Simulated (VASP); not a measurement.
# SiC in VASP: single point with PBE

Aim: the single point of SiC with PBE.

All numbers are computed with VASP 6.6.1; they aren't measurements. Logs are shortened: lines on timing, memory, paths and dates and some standing lists are left out, and cuts for length are marked.

## Step 1: The cell of the first run

The cell holds a slab with vacuum, 24 atoms: a = 6.152 Å, b = 5.048 Å, c = 24.876 Å, α = 90.00°, β = 90.00°, γ = 90.00°.

## Step 2: Single point, PBE

File INCAR:

```
PREC = Accurate
ENCUT = 520
EDIFF = 1E-6
ISMEAR = 0
SIGMA = 0.1
LREAL = F
LASPH = T
NELM = 120
ALGO = Normal
ISIF = 2
LWAVE = F
LCHARG = F
LDIPOL = T
IDIPOL = 3
DIPOL = 0.5 0.5 0.466
GGA = PE
NBANDS = 66
GGA_COMPAT = F
NELMDL = -8
```

File KPOINTS:

```
Automatic mesh
0
Gamma
  4 5 1
```

File POSCAR:

```
SiC
1.0
    6.1519964200      0.0000000000      0.0000000000
    0.0000000000      5.0480000000      0.0000000000
    0.0000000000      0.0000000000     24.8757494014
Si C
12 12
Direct
    0.0000000000      0.0000000000      0.3416982485
    0.5000000000      0.0000000000      0.3416982485
    0.2500000000      0.5000000000      0.3773942250
    0.7500000000      0.5000000000      0.3773942250
    0.2500000000      0.0000000000      0.4487861779
    0.7500000000      0.0000000000      0.4487861779
   -0.0011380866      0.4942495987      0.4841732486
    0.5011694766      0.4942675944      0.4841771705
    0.0017517656      0.0026410600      0.5584760234
    0.4984878617      0.0026772105      0.5584915339
    0.2500372545      0.4735072078      0.5806445893
    0.7500775283      0.4934323354      0.5932767127
    0.0000000000      0.6150000000      0.3416982485
    0.5000000000      0.6150000000      0.3416982485
    0.2500000000      0.1150000000      0.3773942250
    0.7500000000      0.1150000000      0.3773942250
    0.2500000000      0.6150000000      0.4487861779
    0.7500000000      0.6150000000      0.4487861779
   -0.0010435234      0.1200481307      0.4845397400
    0.5010305559      0.1200416926      0.4845506796
   -0.0022190626      0.6275889817      0.5571730991
    0.5023402452      0.6275845009      0.5571820103
    0.2500717504      0.1301706254      0.5894384810
    0.7501401332      0.1304130721      0.5905602840
```

Potentials or basis: VASP PAW PBE potentials, release 64 (Si, C).

Launch:

```
cat potpaw_PBE.64/Si/POTCAR potpaw_PBE.64/C/POTCAR > POTCAR
mpirun -np 1 vasp_std > vasp.out
```

OUTCAR:

```text
PREC = Accurate
   ENCUT = 520
   EDIFF = 1E-6
   ISMEAR = 0
   LREAL = F
   LASPH = T
   NELM = 120
   ISIF = 2
   GGA = PE
   NELMDL = -8

 ion  position               nearest neighbor table
   1  0.000  0.000  0.342-  15 1.87  16 1.87  13 1.94   6 3.08   5 3.08   2 3.08   2 3.08   3 3.09
                             3 3.09   4 3.09   4 3.09
   2  0.500  0.000  0.342-  15 1.87  16 1.87  14 1.94   6 3.08   5 3.08   1 3.08   1 3.08   3 3.09
                             3 3.09   4 3.09   4 3.09
   3  0.250  0.500  0.377-  17 1.87  14 1.87  13 1.87  15 1.94   7 3.07   8 3.07   4 3.08   4 3.08
                             5 3.09   5 3.09   1 3.09   2 3.09   1 3.09   2 3.09
   4  0.750  0.500  0.377-  18 1.87  14 1.87  13 1.87  16 1.94   8 3.07   7 3.07   3 3.08   3 3.08
                             6 3.09   6 3.09   1 3.09   2 3.09   1 3.09   2 3.09
   5  0.250  0.000  0.449-  15 1.87  19 1.88  20 1.88  17 1.94   7 3.06   8 3.06   1 3.08   2 3.08
                             6 3.08   6 3.08   3 3.09   3 3.09   7 3.11   8 3.11   9 3.13  10 3.13
   6  0.750  0.000  0.449-  16 1.87  19 1.87  20 1.87  18 1.94   7 3.06   8 3.06   1 3.08   2 3.08
                             5 3.08   5 3.08   4 3.09   4 3.09   8 3.10   7 3.10  10 3.14   9 3.14
   7  0.999  0.494  0.484-  18 1.87  17 1.88  19 1.89  21 1.94  11 2.86   6 3.06   8 3.06   5 3.06
                             4 3.07   3 3.07   8 3.09   9 3.09   6 3.10   5 3.11  12 3.12
   8  0.501  0.494  0.484-  18 1.87  17 1.88  20 1.89  22 1.94  11 2.86   6 3.06   7 3.06   5 3.06
                             4 3.07   3 3.07   7 3.09  10 3.09   6 3.10   5 3.11  12 3.12
   9  0.002  0.003  0.558-  23 1.83  24 1.86  21 1.89  19 1.93  11 2.88  12 3.05  10 3.06   7 3.09
                            10 3.10  12 3.12  11 3.13   5 3.13   6 3.14
  10  0.498  0.003  0.558-  23 1.83  24 1.86  22 1.89  20 1.93  11 2.88  12 3.05   9 3.06   8 3.09
                             9 3.10  12 3.12  11 3.13   5 3.13   6 3.14
  11  0.250  0.474  0.581-  23 1.75  21 1.83  22 1.83   8 2.86   7 2.86   9 2.88  10 2.88  12 3.09
                            12 3.09   9 3.13  10 3.13
  12  0.750  0.493  0.593-  24 1.83  21 1.89  22 1.89  10 3.05   9 3.05  11 3.09  11 3.09   7 3.12
                             8 3.12  10 3.12   9 3.12
  13  0.000  0.615  0.342-   3 1.87   4 1.87   1 1.94
  14  0.500  0.615  0.342-   3 1.87   4 1.87   2 1.94
  15  0.250  0.115  0.377-   5 1.87   2 1.87   1 1.87   3 1.94
  16  0.750  0.115  0.377-   6 1.87   2 1.87   1 1.87   4 1.94
  17  0.250  0.615  0.449-   3 1.87   7 1.88   8 1.88   5 1.94
  18  0.750  0.615  0.449-   8 1.87   7 1.87   4 1.87   6 1.94
  19  0.999  0.120  0.485-   6 1.87   5 1.88   7 1.89   9 1.93
  20  0.501  0.120  0.485-   6 1.87   5 1.88   8 1.89  10 1.93
  21  0.998  0.628  0.557-  11 1.83   9 1.89  12 1.89   7 1.94
  22  0.502  0.628  0.557-  11 1.83  10 1.89  12 1.89   8 1.94
  23  0.250  0.130  0.589-  11 1.75   9 1.83  10 1.83
  24  0.750  0.130  0.591-  12 1.83  10 1.86   9 1.86

  LATTYP: Found a simple orthorhombic cell.
 ALAT       =     5.0480000000
 B/A-ratio  =     1.2186997662
 C/A-ratio  =     4.9278425914

  Lattice vectors:

 A1 = (   0.0000000000,  -5.0480000000,   0.0000000000)
 A2 = (   6.1519964200,   0.0000000000,   0.0000000000)
 A3 = (   0.0000000000,   0.0000000000,  24.8757494014)

Analysis of symmetry for initial positions (statically):
=====================================================================
 Subroutine PRICEL returns:
 Original cell was already a primitive cell.

 Routine SETGRP: Setting up the symmetry group for a
 simple orthorhombic supercell.

 Subroutine GETGRP returns: Found  1 space group operations
 (whereof  1 operations were pure point group operations)
 out of a pool of  8 trial point group operations.

The static configuration has the point symmetry C_1 .

Analysis of symmetry for dynamics (positions and initial velocities):
=====================================================================
 Subroutine PRICEL returns:
 Original cell was already a primitive cell.

 Routine SETGRP: Setting up the symmetry group for a
 simple orthorhombic supercell.

 Subroutine GETGRP returns: Found  1 space group operations
 (whereof  1 operations were pure point group operations)
 out of a pool of  8 trial point group operations.

The dynamic configuration has the point symmetry C_1 .

 Subroutine INISYM returns: Found  1 space group operations
 (whereof  1 operations are pure point group operations),
 and found     1 'primitive' translations

----------------------------------------------------------------------------------------

                                     Primitive cell

  volume of cell :     772.5233

[... 84 lines left out ...]

 Found     11 irreducible k-points:

 Following reciprocal coordinates:
            Coordinates               Weight
  0.000000  0.000000  0.000000      1.000000
  0.250000  0.000000  0.000000      2.000000
  0.500000  0.000000  0.000000      1.000000
  0.000000  0.200000  0.000000      2.000000
  0.250000  0.200000  0.000000      2.000000
 -0.250000  0.200000  0.000000      2.000000
  0.500000  0.200000  0.000000      2.000000
  0.000000  0.400000  0.000000      2.000000
  0.250000  0.400000  0.000000      2.000000
 -0.250000  0.400000  0.000000      2.000000
  0.500000  0.400000  0.000000      2.000000
   k-points           NKPTS =     11   k-points in BZ     NKDIM =     11   number of bands    NBANDS=     66
   number of dos      NEDOS =    301   number of ions     NIONS =     24
   total plane-waves  NPLWV = 368640
   dimension x,y,z NGX =    48 NGY =   40 NGZ =  192
   dimension x,y,z NGXF=    96 NGYF=   80 NGZF=  384
   ions per type =              12  12
   NGX,Y,Z   is equivalent  to a cutoff of  12.97, 13.17, 12.83 a.u.
   NGXF,Y,Z  is equivalent  to a cutoff of  25.94, 26.35, 25.66 a.u.
 SYSTEM =  unknown system
   PREC   = accura    normal or accurate (medium, high low for compatibility)
   ISTART =      0    job   : 0-new  1-cont  2-samecut
   ICHARG =      2    charge: 1-file 2-atom 10-const
   ISPIN  =      1    spin polarized calculation?
   LNONCOLLINEAR =      F non collinear calculations
   LSORBIT =      F    spin-orbit coupling
   LASPH  =      T    aspherical Exc in radial PAW
   ENCUT  =  520.0 eV  38.22 Ry    6.18 a.u.  11.44  9.39 46.25*2*pi/ulx,y,z
   NELM   =    120;   NELMIN=  2; NELMDL= -8     # of ELM steps
   EDIFF  = 0.1E-05   stopping-criterion for ELM
   LREAL  =      F    real-space projection
   EDIFFG = 0.1E-04   stopping-criterion for IOM
   NSW    =      0    number of steps for IOM
   IBRION =     -1    ionic relax: 0-MD 1-quasi-New 2-CG
   NFREE  =      0    steps in history (QN), initial steepest desc. (CG)
   ISIF   =      2    stress and relaxation
   ISYM   =      2    0-nonsym 1-usesym 2-fastsym
   POTIM  = 0.5000    time-step for ionic-motion
   TEBEG  =    0.0;   TEEND  =   0.0 temperature during run
   PSTRESS=    0.0 pullay stress
   NELECT =      96.0000    total number of electrons
   NUPDOWN=      -1.0000    fix difference up-down
   EMIN   =  10.00;   EMAX   =-10.00  energy-range for DOS
   EFERMI =   0.00;   METHOD = LEGACY
   ISMEAR =     0;   SIGMA  =   0.10  broadening in eV -4-tet -1-fermi 0-gaus
   EFERMI_NEDOS =   21; number of points for ismear=-14 and -15
   IALGO  =     38    algorithm
   IMIX   =      4    mixing-type and parameters
     AMIX     =   0.40;   BMIX     =  1.00
     AMIX_MAG =   1.60;   BMIX_MAG =  1.00
  volume/ion in A,a.u.               =      32.19       217.22
  Fermi-wavevector in a.u.,A,eV,Ry     =   0.816949  1.543809  9.080596  0.667405
  Thomas-Fermi vector in A             =   1.927309
   LORBIT       =      0    0 simple, 1 ext, 2 COOP (PROOUT), +10 PAW based schemes
   GGA     = PE    functional components
   LHFCALC =     F    Hartree Fock is set to
   AEXX    =    0.0000 exact exchange contribution
   IVDW    =     0    specifies the selected vdW correction
   LEPSILON=     F    determine dielectric tensor
   LRPA    =     F    only Hartree local field effects (RPA)
 non-spin polarized calculation
 Gauss-broadening in eV      SIGMA  =   0.10
  energy-cutoff  :      520.00
  volume of cell :      772.52
 maximum number of plane-waves:     20853
 NGX is ok and might be reduce to    48

 dipolmoment           0.000000      0.000000      0.006158 electrons x Angstroem

 number of electron      95.9999995 magnetization

 dipolmoment           0.000000      0.000000     -0.025834 electrons x Angstroem

 Free energy of the ion-electron system (eV)
  ---------------------------------------------------
  ext. energy  EPLUGINS =         0.00000000
  ---------------------------------------------------
  free energy    TOTEN  =      -169.46023068 eV

  energy without entropy =     -169.46019227  energy(sigma->0) =     -169.46021147

 E-fermi :  -0.5335     XC(G=0):  -4.3749

 val. band max:       -0.7608235920   @ k =   0.0000   0.0000   0.0000
 cond. band min:      -0.2754035835   @ k =   0.0000   0.4000   0.0000
 fundamental gap:      0.4854200085
 Fermi energy:        -0.5334848190

 k-point     1 :       0.0000    0.0000    0.0000
  band No.  band energies     occupation
      1     -16.3337      2.00000
      2     -15.2467      2.00000
      3     -13.8292      2.00000
      4     -13.5893      2.00000
      5     -13.5497      2.00000
      6     -12.8114      2.00000
[... 682 lines left out ...]
     59       4.3338      0.00000
     60       4.3724      0.00000
 [bands above 60 left out]

------------------------ aborting loop because EDIFF is reached ----------------------------------------

 vacuum level on the upper side and lower side of the slab       (xc-potential included)        -0.168        -0.027

  FORCE on cell =-STRESS in cart. coord.  units (eV):
  Direction    XX          YY          ZZ          XY          YZ          ZX
  --------------------------------------------------------------------------------------
  -------------------------------------------------------------------------------------
  Total       10.3898705     -8.8722998     -2.7358963      0.0022028     -0.0441701     -0.0124465
  in kB       21.5481069    -18.4007360     -5.6741214      0.0045684     -0.0916067     -0.0258135
  external PRESSURE =      -0.8422502 kB  Pullay stress =       0.0000000 kB

 VOLUME and BASIS-vectors are now :
 -----------------------------------------------------------------------------
  energy-cutoff  :      520.00
  volume of cell :      772.52
      direct lattice vectors                 reciprocal lattice vectors
     6.151996420  0.000000000  0.000000000     0.162548859  0.000000000  0.000000000
     0.000000000  5.048000000  0.000000000     0.000000000  0.198098257  0.000000000
     0.000000000  0.000000000 24.875749401     0.000000000  0.000000000  0.040199794

 POSITION                                       TOTAL-FORCE (eV/Angst)
 -----------------------------------------------------------------------------------
      0.00000      0.00000      8.50000        -0.017996     -2.750297      1.454739
      3.07600      0.00000      8.50000         0.018021     -2.750359      1.454651
      1.53800      2.52400      9.38796         0.000238      0.037351     -2.380781
      4.61400      2.52400      9.38796        -0.000071      0.064319     -2.319987
      1.53800      0.00000     11.16389         0.000763     -1.103774      0.449963
      4.61400      0.00000     11.16389        -0.001719     -1.175533      0.330201
[... 16 lines left out ...]
      1.53844      0.65710     14.66272         0.003856      0.116287     -0.224422
      4.61486      0.65833     14.69063        -0.003113      0.974223     -0.538901
 -----------------------------------------------------------------------------------
    total drift:                                0.000020     -0.000450      0.000118

  FREE ENERGIE OF THE ION-ELECTRON SYSTEM (eV)
  ---------------------------------------------------
  free  energy   TOTEN  =      -169.4602306791 eV

  energy  without entropy=     -169.4601922681  energy(sigma->0) =     -169.46021147

 vacuum level on the upper side and lower side of the slab         4.282         4.425
```

Wall time 37 min (1 thread of Oxide Virtual Turin-like, shared host); peak memory 0.9 GiB.

Results:

```
Free energy            : -169.4602 eV
Largest force          : 3.111 eV/Å
Band gap on the k mesh : 0.49 eV (least direct gap 0.64 eV)
```

Forces on the atoms (eV/Å):
```
Si  -0.018 -2.750  1.455
Si   0.018 -2.750  1.455
Si   0.000  0.037 -2.381
Si   0.000  0.064 -2.320
Si   0.001 -1.104  0.450
Si  -0.002 -1.176  0.330
Si  -0.196 -0.224  0.039
Si   0.193 -0.226  0.040
Si  -0.212  0.300  0.744
Si   0.203  0.298  0.743
Si   0.003 -0.317  0.137
Si   0.000 -1.640 -1.890
C    0.011  1.803  0.863
C   -0.011  1.804  0.863
C    0.000  1.290 -0.983
C    0.000  1.278 -1.058
C    0.002  0.827  0.887
C    0.002  0.851  0.593
C    0.014 -0.012 -0.129
C   -0.009 -0.011 -0.132
C   -0.134  0.283  0.529
C    0.133  0.284  0.529
C    0.004  0.116 -0.224
C   -0.003  0.974 -0.539
```

Caveat: semilocal functionals underestimate gaps, and a narrow one can read as zero.
